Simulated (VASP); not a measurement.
# Zn2SbO4 (F-43m) in VASP: single point with PBE

Aim: the single point of Zn2SbO4 with PBE.

All numbers are computed with VASP 6.6.1; they aren't measurements. Logs are shortened: lines on timing, memory, paths and dates and some standing lists are left out, and cuts for length are marked.

### 1 The cell of the first run

The structure is cubic, space group F-43m (No. 216). Conventional cell: a = 8.716 Å, b = 8.716 Å, c = 8.716 Å, α = 90.00°, β = 90.00°, γ = 90.00°. Within 4.8 Å of Zn (site symmetry -43m) lie 12 O at 3.62 Å and 4 Zn at 3.77 Å and 6 Sb at 4.36 Å. Within 2.5 Å of Zn (site symmetry -43m) lie 4 O at 1.90 Å. Sb (site symmetry -43m) has 4 O at 1.87 Å within 2.5 Å. O (site symmetry 3m) has 1 Sb at 1.87 Å and 1 Zn at 1.90 Å within 2.5 Å.

The cell was generated, and may not be a known phase.

### 2 Single point, PBE

The input, INCAR:

```
SYSTEM = Zn2SbO4
PREC     = Accurate       ! precision mode
ENCUT    = 600            ! plane-wave cutoff, eV
EDIFF    = 1E-6           ! SCF threshold, eV
ISMEAR   = 0              ! smearing method
SIGMA    = 0.2            ! smearing width, eV
LREAL    = .FALSE.        ! projectors in reciprocal space
LASPH    = .TRUE.         ! aspherical terms in the spheres
NELM     = 120            ! most SCF steps
ALGO     = Normal         ! electronic algorithm
ISIF     = 2              ! what is computed and relaxed
LWAVE    = .FALSE.        ! write WAVECAR
LCHARG   = .FALSE.        ! write CHGCAR
GGA      = PE             ! functional
NBANDS   = 36             ! bands
GGA_COMPAT= .FALSE.
```

The input, KPOINTS:

```
Automatic mesh
0
G
  4 4 4
  0 0 0
```

The input, POSCAR:

```
Zn2SbO4
1.0
    0.0000000000      4.3578220783      4.3578220783
    4.3578220783      0.0000000000      4.3578220783
    4.3578220783      4.3578220783      0.0000000000
Zn Sb O
2 1 4
Direct
    0.7500000000      0.7500000000      0.7500000000
    0.5000000000      0.5000000000      0.5000000000
    0.2500000000      0.2500000000      0.2500000000
    0.3739890338      0.3739890338      0.3739890338
    0.3739890338      0.3739890338      0.8780328986
    0.3739890338      0.8780328986      0.3739890338
    0.8780328986      0.3739890338      0.3739890338
```

Potentials or basis: VASP PAW PBE potentials, release 64 (Zn, Sb, O).

Launch:

```sh
$ cat potpaw_PBE.64/Zn/POTCAR potpaw_PBE.64/Sb/POTCAR potpaw_PBE.64/O/POTCAR > POTCAR
$ mpirun -np 1 vasp_std > vasp.out
```

OUTCAR:

```text
SYSTEM = Zn2SbO4
   PREC = Accurate
   ENCUT = 600
   EDIFF = 1E-6
   ISMEAR = 0
   LREAL = .FALSE.
   LASPH = .TRUE.
   NELM = 120
   ISIF = 2
   GGA = PE

 ion  position               nearest neighbor table
   1  0.750  0.750  0.750-
   2  0.500  0.500  0.500-   5 1.90   6 1.90   7 1.90   4 1.90
   3  0.250  0.250  0.250-   4 1.87   5 1.87   6 1.87   7 1.87
   4  0.374  0.374  0.374-   3 1.87   2 1.90
   5  0.374  0.374  0.878-   3 1.87   2 1.90
   6  0.374  0.878  0.374-   3 1.87   2 1.90
   7  0.878  0.374  0.374-   3 1.87   2 1.90

  LATTYP: Found a face centered cubic cell.
 ALAT       =     8.7156441566

  Lattice vectors:

 A1 = (   0.0000000000,   4.3578220783,   4.3578220783)
 A2 = (   4.3578220783,   0.0000000000,   4.3578220783)
 A3 = (   4.3578220783,   4.3578220783,   0.0000000000)

Analysis of symmetry for initial positions (statically):
=====================================================================
 Subroutine PRICEL returns:
 Original cell was already a primitive cell.

 Routine SETGRP: Setting up the symmetry group for a
 face centered cubic supercell.

 Subroutine GETGRP returns: Found 24 space group operations
 (whereof 24 operations were pure point group operations)
 out of a pool of 48 trial point group operations.

The static configuration has the point symmetry T_d .

Analysis of symmetry for dynamics (positions and initial velocities):
=====================================================================
 Subroutine PRICEL returns:
 Original cell was already a primitive cell.

 Routine SETGRP: Setting up the symmetry group for a
 face centered cubic supercell.

 Subroutine GETGRP returns: Found 24 space group operations
 (whereof 24 operations were pure point group operations)
 out of a pool of 48 trial point group operations.

The dynamic configuration has the point symmetry T_d .

 Subroutine INISYM returns: Found 24 space group operations
 (whereof 24 operations are pure point group operations),
 and found     1 'primitive' translations

----------------------------------------------------------------------------------------

                                     Primitive cell

  volume of cell :     165.5154

  direct lattice vectors                    reciprocal lattice vectors
     0.000000000  4.357822078  4.357822078    -0.114736212  0.114736212  0.114736212
     4.357822078  0.000000000  4.357822078     0.114736212 -0.114736212  0.114736212
     4.357822078  4.357822078  0.000000000     0.114736212  0.114736212 -0.114736212

  length of vectors
     6.162891086  6.162891086  6.162891086     0.198728950  0.198728950  0.198728950

  position of ions in fractional coordinates (direct lattice)
     0.750000000  0.750000000  0.750000000
     0.500000000  0.500000000  0.500000000
     0.250000000  0.250000000  0.250000000
     0.373989034  0.373989034  0.373989034
     0.373989034  0.373989034  0.878032899
     0.373989034  0.878032899  0.373989034
     0.878032899  0.373989034  0.373989034

  ion indices of the primitive-cell ions
   primitive index   ion index
                 1           1
                 2           2
                 3           3
                 4           4
                 5           5
                 6           6
                 7           7

----------------------------------------------------------------------------------------

 KPOINTS: Automatic mesh

Automatic generation of k-mesh.
 Grid dimensions read from file:
 generate k-points for:    4    4    4

 Generating k-lattice:

  Cartesian coordinates                     Fractional coordinates (reciprocal lattice)
    -0.028684053  0.028684053  0.028684053     0.250000000  0.000000000  0.000000000
     0.028684053 -0.028684053  0.028684053     0.000000000  0.250000000  0.000000000
     0.028684053  0.028684053 -0.028684053     0.000000000  0.000000000  0.250000000

  Length of vectors
     0.049682237  0.049682237  0.049682237

  Shift w.r.t. Gamma in fractional coordinates (k-lattice)
     0.000000000  0.000000000  0.000000000

 Subroutine IBZKPT returns following result:
 ===========================================

 Found      8 irreducible k-points:

 Following reciprocal coordinates:
            Coordinates               Weight
  0.000000  0.000000  0.000000      1.000000
  0.250000  0.000000  0.000000      8.000000
  0.500000  0.000000  0.000000      4.000000
  0.250000  0.250000  0.000000      6.000000
  0.500000  0.250000  0.000000     24.000000
 -0.250000  0.250000  0.000000     12.000000
  0.500000  0.500000  0.000000      3.000000
 -0.250000  0.500000  0.250000      6.000000
   k-points           NKPTS =      8   k-points in BZ     NKDIM =      8   number of bands    NBANDS=     36
   number of dos      NEDOS =    301   number of ions     NIONS =      7
   total plane-waves  NPLWV = 125000
   dimension x,y,z NGX =    50 NGY =   50 NGZ =   50
   dimension x,y,z NGXF=   100 NGYF=  100 NGZF=  100
   ions per type =               2   1   4
   NGX,Y,Z   is equivalent  to a cutoff of  13.49, 13.49, 13.49 a.u.
   NGXF,Y,Z  is equivalent  to a cutoff of  26.98, 26.98, 26.98 a.u.
 SYSTEM =  Zn2SbO4
   PREC   = accura    normal or accurate (medium, high low for compatibility)
   ISTART =      0    job   : 0-new  1-cont  2-samecut
   ICHARG =      2    charge: 1-file 2-atom 10-const
   ISPIN  =      1    spin polarized calculation?
   LNONCOLLINEAR =      F non collinear calculations
   LSORBIT =      F    spin-orbit coupling
   LASPH  =      T    aspherical Exc in radial PAW
   ENCUT  =  600.0 eV  44.10 Ry    6.64 a.u.  12.31 12.31 12.31*2*pi/ulx,y,z
   NELM   =    120;   NELMIN=  2; NELMDL= -5     # of ELM steps
   EDIFF  = 0.1E-05   stopping-criterion for ELM
   LREAL  =      F    real-space projection
   EDIFFG = 0.1E-04   stopping-criterion for IOM
   NSW    =      0    number of steps for IOM
   IBRION =     -1    ionic relax: 0-MD 1-quasi-New 2-CG
   NFREE  =      0    steps in history (QN), initial steepest desc. (CG)
   ISIF   =      2    stress and relaxation
   ISYM   =      2    0-nonsym 1-usesym 2-fastsym
   POTIM  = 0.5000    time-step for ionic-motion
   TEBEG  =    0.0;   TEEND  =   0.0 temperature during run
   PSTRESS=    0.0 pullay stress
   NELECT =      53.0000    total number of electrons
   NUPDOWN=      -1.0000    fix difference up-down
   EMIN   =  10.00;   EMAX   =-10.00  energy-range for DOS
   EFERMI =   0.00;   METHOD = LEGACY
   ISMEAR =     0;   SIGMA  =   0.20  broadening in eV -4-tet -1-fermi 0-gaus
   EFERMI_NEDOS =   21; number of points for ismear=-14 and -15
   IALGO  =     38    algorithm
   IMIX   =      4    mixing-type and parameters
     AMIX     =   0.40;   BMIX     =  1.00
     AMIX_MAG =   1.60;   BMIX_MAG =  1.00
  volume/ion in A,a.u.               =      23.65       159.56
  Fermi-wavevector in a.u.,A,eV,Ry     =   1.120007  2.116506 17.067353  1.254415
  Thomas-Fermi vector in A             =   2.256650
   LORBIT       =      0    0 simple, 1 ext, 2 COOP (PROOUT), +10 PAW based schemes
   GGA     = PE    functional components
   LHFCALC =     F    Hartree Fock is set to
   AEXX    =    0.0000 exact exchange contribution
   IVDW    =     0    specifies the selected vdW correction
   LEPSILON=     F    determine dielectric tensor
   LRPA    =     F    only Hartree local field effects (RPA)
 non-spin polarized calculation
 Gauss-broadening in eV      SIGMA  =   0.20
  energy-cutoff  :      600.00
  volume of cell :      165.52
 maximum number of plane-waves:      5577
 NGX is ok and might be reduce to    50

 number of electron      52.9999975 magnetization

 Free energy of the ion-electron system (eV)
  ---------------------------------------------------
  ext. energy  EPLUGINS =         0.00000000
  ---------------------------------------------------
  free energy    TOTEN  =       -30.68718221 eV

  energy without entropy =      -30.57994424  energy(sigma->0) =      -30.63356322

 E-fermi :  -1.4875     XC(G=0):  -7.3386

 val. band max:       -1.5229117481   @ k =  -0.2500   0.2500   0.0000
 cond. band min:      -1.4390103109   @ k =   0.5000   0.2500   0.0000
 fundamental gap:      0.0839014372
 Fermi energy:        -1.4874950807

 k-point     1 :       0.0000    0.0000    0.0000
  band No.  band energies     occupation
      1     -19.3056      2.00000
      2     -17.8625      2.00000
      3     -17.8625      2.00000
      4     -17.8625      2.00000
      5      -9.5893      2.00000
      6      -7.1539      2.00000
[... 28 lines left out ...]
     35       6.1653      0.00000
     36       8.0276      0.00000

 k-point     2 :       0.2500    0.0000    0.0000
  band No.  band energies     occupation
      1     -19.2542      2.00000
      2     -17.9464      2.00000
      3     -17.8635      2.00000
      4     -17.8635      2.00000
      5      -9.4063      2.00000
      6      -7.1538      2.00000
[... 28 lines left out ...]
     35       6.9890      0.00000
     36       8.2499      0.00000

 k-point     3 :       0.5000    0.0000    0.0000
  band No.  band energies     occupation
      1     -19.1962      2.00000
      2     -18.0363      2.00000
      3     -17.8645      2.00000
      4     -17.8645      2.00000
      5      -9.2068      2.00000
      6      -7.1549      2.00000
[... 28 lines left out ...]
     35       7.8057      0.00000
     36       8.5447      0.00000

 k-point     4 :       0.2500    0.2500    0.0000
  band No.  band energies     occupation
      1     -19.2358      2.00000
      2     -17.9741      2.00000
      3     -17.8645      2.00000
      4     -17.8645      2.00000
      5      -9.3417      2.00000
      6      -7.1571      2.00000
[... 28 lines left out ...]
     35       6.5238      0.00000
     36       8.0744      0.00000

 k-point     5 :       0.5000    0.2500    0.0000
  band No.  band energies     occupation
      1     -19.1753      2.00000
      2     -18.0656      2.00000
      3     -17.8662      2.00000
      4     -17.8655      2.00000
      5      -9.1346      2.00000
      6      -7.1581      2.00000
[... 28 lines left out ...]
     35       7.3154      0.00000
     36       8.5320      0.00000

 k-point     6 :      -0.2500    0.2500    0.0000
  band No.  band energies     occupation
      1     -19.1964      2.00000
      2     -18.0346      2.00000
      3     -17.8660      2.00000
      4     -17.8644      2.00000
      5      -9.2062      2.00000
      6      -7.1556      2.00000
[... 28 lines left out ...]
     35       7.6403      0.00000
     36       8.5758      0.00000

 k-point     7 :       0.5000    0.5000    0.0000
  band No.  band energies     occupation
      1     -19.1531      2.00000
      2     -18.0974      2.00000
      3     -17.8665      2.00000
      4     -17.8665      2.00000
      5      -9.0599      2.00000
      6      -7.1633      2.00000
[... 28 lines left out ...]
     35       6.7029      0.00000
     36       8.1022      0.00000

 k-point     8 :      -0.2500    0.5000    0.2500
  band No.  band energies     occupation
      1     -19.1531      2.00000
      2     -18.0973      2.00000
      3     -17.8666      2.00000
      4     -17.8666      2.00000
      5      -9.0599      2.00000
      6      -7.1589      2.00000
[... 28 lines left out ...]
     35       7.9046      0.00000
     36       7.9048      0.00000

------------------------ aborting loop because EDIFF is reached ----------------------------------------

  FORCE on cell =-STRESS in cart. coord.  units (eV):
  Direction    XX          YY          ZZ          XY          YZ          ZX
  --------------------------------------------------------------------------------------
  -------------------------------------------------------------------------------------
  Total        0.7898908      0.7898908      0.7898908      0.0000000      0.0000000      0.0000000
  in kB        7.6460859      7.6460859      7.6460859      0.0000000      0.0000000      0.0000000
  external PRESSURE =       7.6460859 kB  Pullay stress =       0.0000000 kB

 VOLUME and BASIS-vectors are now :
 -----------------------------------------------------------------------------
  energy-cutoff  :      600.00
  volume of cell :      165.52
      direct lattice vectors                 reciprocal lattice vectors
     0.000000000  4.357822078  4.357822078    -0.114736212  0.114736212  0.114736212
     4.357822078  0.000000000  4.357822078     0.114736212 -0.114736212  0.114736212
     4.357822078  4.357822078  0.000000000     0.114736212  0.114736212 -0.114736212

 POSITION                                       TOTAL-FORCE (eV/Angst)
 -----------------------------------------------------------------------------------
      6.53673      6.53673      6.53673        -0.000000      0.000000      0.000000
      4.35782      4.35782      4.35782        -0.000000      0.000000      0.000000
      2.17891      2.17891      2.17891        -0.000000      0.000000      0.000000
      3.25956      3.25956      3.25956         0.110871      0.110871      0.110871
      5.45609      5.45609      3.25956        -0.110871     -0.110871      0.110871
      5.45609      3.25956      5.45609        -0.110871      0.110871     -0.110871
      3.25956      5.45609      5.45609         0.110871     -0.110871     -0.110871
 -----------------------------------------------------------------------------------
    total drift:                               -0.000001     -0.000001     -0.000001

  FREE ENERGIE OF THE ION-ELECTRON SYSTEM (eV)
  ---------------------------------------------------
  free  energy   TOTEN  =       -30.6871822094 eV

  energy  without entropy=      -30.5799442358  energy(sigma->0) =      -30.63356322
```

It took 4.6 min on 1 thread of Intel Xeon 8481C, shared host; peak memory 0.37 GiB.

What came out:

* Free energy: -30.6872 eV
* Pressure: 0.8 GPa
* Largest force: 0.192 eV/Å
* Band gap on the k mesh: zero (an odd number of electrons rules out a gap without spin polarisation)

Forces on the atoms (eV/Å):
```
Zn   0.000  0.000  0.000
Zn   0.000  0.000  0.000
Sb   0.000  0.000  0.000
O    0.111  0.111  0.111
O   -0.111 -0.111  0.111
O   -0.111  0.111 -0.111
O    0.111 -0.111 -0.111
```

Caveat: spin-orbit coupling is left out, which moves the levels of the heavy elements; an odd number of electrons without spin polarisation forces a metal; a magnetic or distorted state may lie lower.

The gap in the log of VASP goes by the Fermi energy; the results here count the filled bands.